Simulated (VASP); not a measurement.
# MgO (Fm-3m) in VASP: further runs

The runs below take MgO through single point, relaxation of cell and atoms, with LDA.

All numbers are computed with VASP 6.6.1; they aren't measurements. Logs are shortened: lines on timing, memory, paths and dates and some standing lists are left out, and cuts for length are marked.

### Step 1. The cell of the first run

It takes space group Fm-3m (No. 225, cubic). The conventional cell has a = 4.220 Å, b = 4.220 Å, c = 4.220 Å, α = 90.00°, β = 90.00°, γ = 90.00°. Mg (site symmetry m-3m) has 6 O at 2.11 Å within 2.8 Å. O (site symmetry m-3m) has 6 Mg at 2.11 Å within 2.8 Å.

### Step 2. Single point, LDA

Input file INCAR:

```
SYSTEM = MgO
PREC = Accurate ; ENCUT = 840
EDIFF = 1E-6 ; ISMEAR = 0
SIGMA = 0.1 ; LREAL = .FALSE.
LASPH = .TRUE. ; NELM = 120
ALGO = Normal ; ISIF = 2
LWAVE = .FALSE. ; LCHARG = .FALSE.
NBANDS = 15 ; GGA_COMPAT = .FALSE.
```

Input file KPOINTS:

```
Automatic mesh
0
G
  8 8 8
  0 0 0
```

Input file POSCAR:

```
MgO
1.0
    0.0000000000      2.1100000000      2.1100000000
    2.1100000000      0.0000000000      2.1100000000
    2.1100000000      2.1100000000      0.0000000000
Mg O
1 1
Direct
    0.0000000000      0.0000000000      0.0000000000
    0.5000000000      0.5000000000      0.5000000000
```

Potentials or basis: VASP PAW LDA potentials, release 64 (Mg_sv, O).

The run is started by

```sh
cat potpaw_LDA.64/Mg_sv/POTCAR potpaw_LDA.64/O/POTCAR > POTCAR
mpirun -np 1 vasp_std > vasp.out
```

OUTCAR:

```text
SYSTEM = MgO
   PREC = Accurate
   ENCUT = 840
   EDIFF = 1E-6
   ISMEAR = 0
   LREAL = .FALSE.
   LASPH = .TRUE.
   NELM = 120
   ISIF = 2

 ion  position               nearest neighbor table
   1  0.000  0.000  0.000-   2 2.11   2 2.11   2 2.11   2 2.11   2 2.11   2 2.11
   2  0.500  0.500  0.500-   1 2.11   1 2.11   1 2.11   1 2.11   1 2.11   1 2.11

  LATTYP: Found a face centered cubic cell.
 ALAT       =     4.2200000000

  Lattice vectors:

 A1 = (   0.0000000000,   2.1100000000,   2.1100000000)
 A2 = (   2.1100000000,   0.0000000000,   2.1100000000)
 A3 = (   2.1100000000,   2.1100000000,   0.0000000000)

Analysis of symmetry for initial positions (statically):
=====================================================================
 Subroutine PRICEL returns:
 Original cell was already a primitive cell.

 Routine SETGRP: Setting up the symmetry group for a
 face centered cubic supercell.

 Subroutine GETGRP returns: Found 48 space group operations
 (whereof 48 operations were pure point group operations)
 out of a pool of 48 trial point group operations.

The static configuration has the point symmetry O_h .

Analysis of symmetry for dynamics (positions and initial velocities):
=====================================================================
 Subroutine PRICEL returns:
 Original cell was already a primitive cell.

 Routine SETGRP: Setting up the symmetry group for a
 face centered cubic supercell.

 Subroutine GETGRP returns: Found 48 space group operations
 (whereof 48 operations were pure point group operations)
 out of a pool of 48 trial point group operations.

The dynamic configuration has the point symmetry O_h .

 Subroutine INISYM returns: Found 48 space group operations
 (whereof 48 operations are pure point group operations),
 and found     1 'primitive' translations

----------------------------------------------------------------------------------------

                                     Primitive cell

  volume of cell :      18.7879

  direct lattice vectors                    reciprocal lattice vectors
     0.000000000  2.110000000  2.110000000    -0.236966825  0.236966825  0.236966825
     2.110000000  0.000000000  2.110000000     0.236966825 -0.236966825  0.236966825
     2.110000000  2.110000000  0.000000000     0.236966825  0.236966825 -0.236966825

  length of vectors
     2.983990617  2.983990617  2.983990617     0.410438580  0.410438580  0.410438580

  position of ions in fractional coordinates (direct lattice)
     0.000000000  0.000000000  0.000000000
     0.500000000  0.500000000  0.500000000

  ion indices of the primitive-cell ions
   primitive index   ion index
                 1           1
                 2           2

----------------------------------------------------------------------------------------

 KPOINTS: Automatic mesh

Automatic generation of k-mesh.
 Grid dimensions read from file:
 generate k-points for:    8    8    8

 Generating k-lattice:

  Cartesian coordinates                     Fractional coordinates (reciprocal lattice)
    -0.029620853  0.029620853  0.029620853     0.125000000  0.000000000  0.000000000
     0.029620853 -0.029620853  0.029620853     0.000000000  0.125000000  0.000000000
     0.029620853  0.029620853 -0.029620853     0.000000000  0.000000000  0.125000000

  Length of vectors
     0.051304822  0.051304822  0.051304822

  Shift w.r.t. Gamma in fractional coordinates (k-lattice)
     0.000000000  0.000000000  0.000000000

 Subroutine IBZKPT returns following result:
 ===========================================

 Found     29 irreducible k-points:

 Following reciprocal coordinates:
            Coordinates               Weight
  0.000000  0.000000  0.000000      1.000000
  0.125000  0.000000  0.000000      8.000000
  0.250000  0.000000  0.000000      8.000000
  0.375000  0.000000  0.000000      8.000000
  0.500000  0.000000  0.000000      4.000000
  0.125000  0.125000  0.000000      6.000000
[... 16 lines left out ...]
  0.500000  0.250000  0.125000     48.000000
 -0.375000  0.250000  0.125000     24.000000
 [... further k-points ...]
   k-points           NKPTS =     29   k-points in BZ     NKDIM =     29   number of bands    NBANDS=     15
   number of dos      NEDOS =    301   number of ions     NIONS =      2
   total plane-waves  NPLWV =  21952
   dimension x,y,z NGX =    28 NGY =   28 NGZ =   28
   dimension x,y,z NGXF=    56 NGYF=   56 NGZF=   56
   ions per type =               1   1
   NGX,Y,Z   is equivalent  to a cutoff of  15.60, 15.60, 15.60 a.u.
   NGXF,Y,Z  is equivalent  to a cutoff of  31.20, 31.20, 31.20 a.u.
 SYSTEM =  MgO
   PREC   = accura    normal or accurate (medium, high low for compatibility)
   ISTART =      0    job   : 0-new  1-cont  2-samecut
   ICHARG =      2    charge: 1-file 2-atom 10-const
   ISPIN  =      1    spin polarized calculation?
   LNONCOLLINEAR =      F non collinear calculations
   LSORBIT =      F    spin-orbit coupling
   LASPH  =      T    aspherical Exc in radial PAW
   ENCUT  =  840.0 eV  61.74 Ry    7.86 a.u.   7.05  7.05  7.05*2*pi/ulx,y,z
   NELM   =    120;   NELMIN=  2; NELMDL= -5     # of ELM steps
   EDIFF  = 0.1E-05   stopping-criterion for ELM
   LREAL  =      F    real-space projection
   EDIFFG = 0.1E-04   stopping-criterion for IOM
   NSW    =      0    number of steps for IOM
   IBRION =     -1    ionic relax: 0-MD 1-quasi-New 2-CG
   NFREE  =      0    steps in history (QN), initial steepest desc. (CG)
   ISIF   =      2    stress and relaxation
   ISYM   =      2    0-nonsym 1-usesym 2-fastsym
   POTIM  = 0.5000    time-step for ionic-motion
   TEBEG  =    0.0;   TEEND  =   0.0 temperature during run
   PSTRESS=    0.0 pullay stress
   NELECT =      16.0000    total number of electrons
   NUPDOWN=      -1.0000    fix difference up-down
   EMIN   =  10.00;   EMAX   =-10.00  energy-range for DOS
   EFERMI =   0.00;   METHOD = LEGACY
   ISMEAR =     0;   SIGMA  =   0.10  broadening in eV -4-tet -1-fermi 0-gaus
   EFERMI_NEDOS =   21; number of points for ismear=-14 and -15
   IALGO  =     38    algorithm
   IMIX   =      4    mixing-type and parameters
     AMIX     =   0.40;   BMIX     =  1.00
     AMIX_MAG =   1.60;   BMIX_MAG =  1.00
  volume/ion in A,a.u.               =       9.39        63.39
  Fermi-wavevector in a.u.,A,eV,Ry     =   1.551752  2.932386 32.761943  2.407935
  Thomas-Fermi vector in A             =   2.656226
   LORBIT       =      0    0 simple, 1 ext, 2 COOP (PROOUT), +10 PAW based schemes
   GGA     = CA    functional components
   LHFCALC =     F    Hartree Fock is set to
   AEXX    =    0.0000 exact exchange contribution
   IVDW    =     0    specifies the selected vdW correction
   LEPSILON=     F    determine dielectric tensor
   LRPA    =     F    only Hartree local field effects (RPA)
 non-spin polarized calculation
 Gauss-broadening in eV      SIGMA  =   0.10
  energy-cutoff  :      840.00
  volume of cell :       18.79
 maximum number of plane-waves:      1056
   NGX = 15   NGY = 15   NGZ = 15

 number of electron      15.9999995 magnetization

 Free energy of the ion-electron system (eV)
  ---------------------------------------------------
  ext. energy  EPLUGINS =         0.00000000
  ---------------------------------------------------
  free energy    TOTEN  =       -13.22104523 eV

  energy without entropy =      -13.22104523  energy(sigma->0) =      -13.22104523

 E-fermi :   3.0678     XC(G=0): -11.9039

 val. band max:        2.5395791382   @ k =   0.0000   0.0000   0.0000
 cond. band min:       7.1532504137   @ k =   0.0000   0.0000   0.0000
 fundamental gap:      4.6136712755
 Fermi energy:         3.0678495748

 k-point     1 :       0.0000    0.0000    0.0000
  band No.  band energies     occupation
      1     -68.8160      2.00000
      2     -36.2777      2.00000
      3     -36.2777      2.00000
      4     -36.2777      2.00000
      5     -14.4159      2.00000
      6       2.5396      2.00000
      7       2.5396      2.00000
      8       2.5396      2.00000
      9       7.1533      0.00000
     10      18.0388      0.00000
     11      18.0388      0.00000
     12      18.0388      0.00000
     13      22.0507      0.00000
     14      23.6796      0.00000
     15      23.6796      0.00000

 k-point     2 :       0.1250    0.0000    0.0000
  band No.  band energies     occupation
      1     -68.8144      2.00000
      2     -36.2908      2.00000
      3     -36.2790      2.00000
      4     -36.2790      2.00000
      5     -14.2429      2.00000
      6       1.5778      2.00000
      7       2.4351      2.00000
      8       2.4351      2.00000
      9       8.0596      0.00000
     10      16.3917      0.00000
     11      18.3929      0.00000
     12      18.3929      0.00000
     13      22.6834      0.00000
     14      22.6834      0.00000
     15      24.1310      0.00000

 k-point     3 :       0.2500    0.0000    0.0000
  band No.  band energies     occupation
      1     -68.8113      2.00000
      2     -36.3225      2.00000
      3     -36.2822      2.00000
      4     -36.2822      2.00000
      5     -13.7932      2.00000
      6      -0.1404      2.00000
      7       2.1943      2.00000
      8       2.1943      2.00000
      9       9.4767      0.00000
     10      14.8635      0.00000
     11      18.8645      0.00000
     12      18.8645      0.00000
     13      22.2938      0.00000
     14      22.2938      0.00000
     15      24.1450      0.00000
[... 343 lines left out ...]
 k-point    23 :       0.5000    0.2500    0.1250
  band No.  band energies     occupation
      1     -68.8063      2.00000
      2     -36.3452      2.00000
      3     -36.3064      2.00000
      4     -36.2916      2.00000
      5     -13.0839      2.00000
      6      -1.1995      2.00000
      7       0.7975      2.00000
      8       1.6623      2.00000
      9      11.8367      0.00000
     10      13.9578      0.00000
     11      16.1271      0.00000
     12      19.3125      0.00000
     13      21.8719      0.00000
     14      24.5603      0.00000
     15      28.1233      0.00000

 k-point    24 :      -0.3750    0.2500    0.1250
  band No.  band energies     occupation
      1     -68.8052      2.00000
      2     -36.3524      2.00000
      3     -36.3086      2.00000
      4     -36.2942      2.00000
      5     -12.9081      2.00000
      6      -1.4997      2.00000
      7       0.5894      2.00000
      8       1.5417      2.00000
      9      12.0065      0.00000
     10      14.4913      0.00000
     11      15.7036      0.00000
     12      19.0703      0.00000
     13      22.7312      0.00000
     14      24.2123      0.00000
     15      28.2619      0.00000

 [... further k-points ...]
[... 5 lines left out ...]
  --------------------------------------------------------------------------------------
  -------------------------------------------------------------------------------------
  Total       -0.7483238     -0.7483238     -0.7483238      0.0000000      0.0000000      0.0000000
  in kB      -63.8150048    -63.8150048    -63.8150048      0.0000000      0.0000000      0.0000000
  external PRESSURE =     -63.8150048 kB  Pullay stress =       0.0000000 kB

 VOLUME and BASIS-vectors are now :
 -----------------------------------------------------------------------------
  energy-cutoff  :      840.00
  volume of cell :       18.79
      direct lattice vectors                 reciprocal lattice vectors
     0.000000000  2.110000000  2.110000000    -0.236966825  0.236966825  0.236966825
     2.110000000  0.000000000  2.110000000     0.236966825 -0.236966825  0.236966825
     2.110000000  2.110000000  0.000000000     0.236966825  0.236966825 -0.236966825

 POSITION                                       TOTAL-FORCE (eV/Angst)
 -----------------------------------------------------------------------------------
      0.00000      0.00000      0.00000         0.000000      0.000000      0.000000
      2.11000      2.11000      2.11000        -0.000000     -0.000000     -0.000000
 -----------------------------------------------------------------------------------
    total drift:                                0.000000      0.000000      0.000000

  FREE ENERGIE OF THE ION-ELECTRON SYSTEM (eV)
  ---------------------------------------------------
  free  energy   TOTEN  =       -13.2210452277 eV

  energy  without entropy=      -13.2210452277  energy(sigma->0) =      -13.22104523
```

Run time: 9 s. Hardware: 1 thread of AMD EPYC 7R13 (Zen 3), shared host; peak memory 0.11 GiB.

What came out:

```
Free energy            : -13.2210 eV
Pressure               : -6.4 GPa
Band gap on the k mesh : 4.61 eV
```

Caveat: the cell stands under tension.

### Step 3. Relaxation of cell and atoms, LDA

Input file INCAR:

```
SYSTEM = MgO
ALGO = Normal
EDIFF = 1E-7
EDIFFG = -0.002
ENCUT = 840
GGA = CA
GGA_COMPAT = .FALSE.
IBRION = 2
ISIF = 3
ISMEAR = 0
LASPH = .TRUE.
LCHARG = .FALSE.
LREAL = .FALSE.
LWAVE = .FALSE.
NELM = 120
NELMIN = 4
NSW = 100
PREC = Accurate
SIGMA = 0.02
```

Input file KPOINTS:

```
k-points
0
G
  10 10 10
  0 0 0
```

POSCAR is that of step 2.

Potentials or basis: VASP PAW LDA potentials, release 64 (Mg_sv, O).

The run is started by

```sh
cat potpaw_LDA.64/Mg_sv/POTCAR potpaw_LDA.64/O/POTCAR > POTCAR
mpirun -np 1 vasp_std > vasp.out
```

OUTCAR:

```text
SYSTEM = MgO
   EDIFF = 1E-7
   EDIFFG = -0.002
   ENCUT = 840
   GGA = CA
   IBRION = 2
   ISIF = 3
   ISMEAR = 0
   LASPH = .TRUE.
   LREAL = .FALSE.
   NELM = 120
   NELMIN = 4
   NSW = 100
   PREC = Accurate

 ion  position               nearest neighbor table
   1  0.000  0.000  0.000-   2 2.11   2 2.11   2 2.11   2 2.11   2 2.11   2 2.11
   2  0.500  0.500  0.500-   1 2.11   1 2.11   1 2.11   1 2.11   1 2.11   1 2.11

  LATTYP: Found a face centered cubic cell.
 ALAT       =     4.2200000000

  Lattice vectors:

 A1 = (   0.0000000000,   2.1100000000,   2.1100000000)
 A2 = (   2.1100000000,   0.0000000000,   2.1100000000)
 A3 = (   2.1100000000,   2.1100000000,   0.0000000000)

Analysis of symmetry for initial positions (statically):
=====================================================================
 Subroutine PRICEL returns:
 Original cell was already a primitive cell.

 Routine SETGRP: Setting up the symmetry group for a
 face centered cubic supercell.

 Subroutine GETGRP returns: Found 48 space group operations
 (whereof 48 operations were pure point group operations)
 out of a pool of 48 trial point group operations.

The static configuration has the point symmetry O_h .

Analysis of symmetry for dynamics (positions and initial velocities):
=====================================================================
 Subroutine PRICEL returns:
 Original cell was already a primitive cell.

 Routine SETGRP: Setting up the symmetry group for a
 face centered cubic supercell.

 Subroutine GETGRP returns: Found 48 space group operations
 (whereof 48 operations were pure point group operations)
 out of a pool of 48 trial point group operations.

The dynamic configuration has the point symmetry O_h .

 Subroutine INISYM returns: Found 48 space group operations
 (whereof 48 operations are pure point group operations),
 and found     1 'primitive' translations

----------------------------------------------------------------------------------------

[... 130 lines left out ...]

--------------------------------------- Ionic step        1  -------------------------------------------

 number of electron      15.9999995 magnetization

 Free energy of the ion-electron system (eV)
  ---------------------------------------------------
  ext. energy  EPLUGINS =         0.00000000
  ---------------------------------------------------
  free energy    TOTEN  =       -13.22107094 eV

  energy without entropy =      -13.22107094  energy(sigma->0) =      -13.22107094

------------------------ aborting loop because EDIFF is reached ----------------------------------------

  FORCE on cell =-STRESS in cart. coord.  units (eV):
  Direction    XX          YY          ZZ          XY          YZ          ZX
  --------------------------------------------------------------------------------------
  -------------------------------------------------------------------------------------
  Total       -0.7487184     -0.7487184     -0.7487184      0.0000000      0.0000000      0.0000000
  in kB      -63.8486483    -63.8486483    -63.8486483      0.0000000      0.0000000      0.0000000
  external PRESSURE =     -63.8486483 kB  Pullay stress =       0.0000000 kB
[... 59 lines left out ...]
--------------------------------------- Ionic step        3  -------------------------------------------

 number of electron      15.9999995 magnetization

 Free energy of the ion-electron system (eV)
  ---------------------------------------------------
  ext. energy  EPLUGINS =         0.00000000
  ---------------------------------------------------
  free energy    TOTEN  =       -13.23574567 eV

  energy without entropy =      -13.23574567  energy(sigma->0) =      -13.23574567

 E-fermi :   3.0490     XC(G=0): -12.1063

 val. band max:        2.8252227183   @ k =   0.0000   0.0000   0.0000
 cond. band min:       7.8236816085   @ k =   0.0000   0.0000   0.0000
 fundamental gap:      4.9984588902
 Fermi energy:         3.0490311944

 k-point     1 :       0.0000    0.0000    0.0000
  band No.  band energies     occupation
      1     -68.4034      2.00000
      2     -35.8597      2.00000
      3     -35.8597      2.00000
      4     -35.8597      2.00000
      5     -14.3356      2.00000
      6       2.8252      2.00000
      7       2.8252      2.00000
      8       2.8252      2.00000
      9       7.8237      0.00000
     10      18.5364      0.00000
     11      18.5364      0.00000
     12      18.5364      0.00000
[... 331 lines left out ...]
 k-point    24 :       0.4000    0.3000    0.0000
  band No.  band energies     occupation
      1     -68.3914      2.00000
      2     -35.9329      2.00000
      3     -35.8889      2.00000
      4     -35.8859      2.00000
      5     -12.9535      2.00000
      6      -0.8966      2.00000
      7       1.4537      2.00000
      8       1.6859      2.00000
      9      12.5089      0.00000
     10      12.9430      0.00000
     11      16.5183      0.00000
     12      21.1310      0.00000

 [... further k-points ...]
[... 5 lines left out ...]
  --------------------------------------------------------------------------------------
  -------------------------------------------------------------------------------------
  Total       -0.0003555     -0.0003555     -0.0003555      0.0000000     -0.0000000      0.0000000
  in kB       -0.0315237     -0.0315237     -0.0315237      0.0000000     -0.0000000      0.0000000
  external PRESSURE =      -0.0315237 kB  Pullay stress =       0.0000000 kB
[... 17 lines left out ...]
  FREE ENERGIE OF THE ION-ELECTRON SYSTEM (eV)
  ---------------------------------------------------
  free  energy   TOTEN  =       -13.2357456748 eV

  energy  without entropy=      -13.2357456748  energy(sigma->0) =      -13.23574567

 reached required accuracy - stopping structural energy minimisation
```

It took 31 s on 1 thread of AMD EPYC 7R13 (Zen 3), shared host; peak memory 0.12 GiB.

Results:

* Free energy: -13.2357 eV
* Relaxed volume: 9.04 Å³/atom
* Relaxed cell: a = 2.946 Å, b = 2.946 Å, c = 2.946 Å, α = 60.00°, β = 60.00°, γ = 60.00°
* Space group after relaxing (to 0.1 Å): Fm-3m (No. 225)
* Energy gained by relaxing: 7.3 meV/atom
* Ionic steps: 3
* Pressure after relaxing: 0.0 GPa
* Band gap on the k mesh: 5.00 eV

Step by step:
| step | energy change (eV) | largest force (eV/Å) | pressure (GPa) | volume (Å³) |
| --- | --- | --- | --- | --- |
| 1 | 0.0000 | 0.0000 | -6.38 | 18.79 |
| 2 | -0.0122 | 0.0000 | 2.84 | 17.79 |
| 3 | -0.0147 | 0.0000 | 0.00 | 18.07 |

Final structure:
```xyz
2
Lattice="0.0000 2.0828 2.0828 2.0828 0.0000 2.0828 2.0828 2.0828 0.0000" Properties=species:S:1:pos:R:3 pbc="T T T"
Mg    0.0000    0.0000    0.0000
O     2.0828    2.0828    2.0828
```

Levels at points of the mesh, in eV from the valence-band top:
```tsv
k point	band 4	band 5	band 6	band 7	band 8	band 9	band 10	band 11	band 12
(0.00, 0.00, 0.00)	-38.68	-17.16	0.00	0.00	0.00	5.00	15.71	15.71	15.71
(0.50, 0.00, 0.00)	-38.70	-15.69	-4.84	-0.71	-0.71	7.95	12.79	16.35	16.35
(0.50, 0.50, 0.00)	-38.72	-15.45	-4.26	-1.41	-1.41	8.93	10.09	13.25	19.15
```
